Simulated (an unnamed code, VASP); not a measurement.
## Two plane-wave programs on SnO2

```
CELL_PARAMETERS angstrom
0.00000 3.70617 4.35495
-3.20964 -1.85309 4.35495
3.20964 -1.85309 4.35495
ATOMIC_POSITIONS crystal
Sn 0.47704 0.47704 0.47704
Sn 0.50000 0.00000 0.00000
Sn 0.00000 0.00000 0.50000
Sn 0.00000 0.50000 0.00000
O 0.24125 0.24125 0.24125
O 0.24125 0.74125 0.74125
O 0.74125 0.74125 0.24125
O 0.74125 0.24125 0.74125
O 0.75875 0.75875 0.75875
O 0.75875 0.25875 0.25875
O 0.25875 0.25875 0.75875
O 0.25875 0.75875 0.25875
```

Alike in both runs: task single point; functional r2SCAN; k mesh 6 × 6 × 6; occupations gaussian, width 0.05 eV; no spin polarisation.

```csv
,VASP,unnamed code
version,VASP 6.6.1,unnamed code
potentials or method,"VASP PAW PBE potentials, release 64 (Sn_d, O)","scalar-relativistic, plane waves, PAW"
plane-wave cutoff (eV),520,500
valence electrons in the cell,104,104
```

|  | VASP | unnamed code | unnamed code less VASP |
| --- | --- | --- | --- |
| gap on the k mesh at the Fermi level (eV) | 2.04 | 2.05 | +0.010 |
| least direct gap on the mesh (eV) | 2.04 | 2.05 | +0.010 |
| pressure (GPa) | 2.0 | 0.9 | -1.16 |
| traceless stress, the component that is largest in VASP (GPa) | -2.48 | -1.73 | +0.754 |
| rms of the force components (eV/Å) | 0.821 | 0.805 | -0.0165 |

VASP's potentials were made for PBE, not for r2SCAN. Atom by atom the forces differ by 0.046 eV/Å (rms over components).

How long it took:

- unnamed code: 59 s of wall time on 1 thread of an Arm Neoverse V1, started by `dft run input.yaml --threads 1 --pin off --max-ram 2560MiB --backend cpu --events-out ev --progress --plain --runs-dir out`.

Each time is that of a single run on a host shared with other jobs, which can slow it. A time includes anything else that the run computed. The unnamed code was a development build.
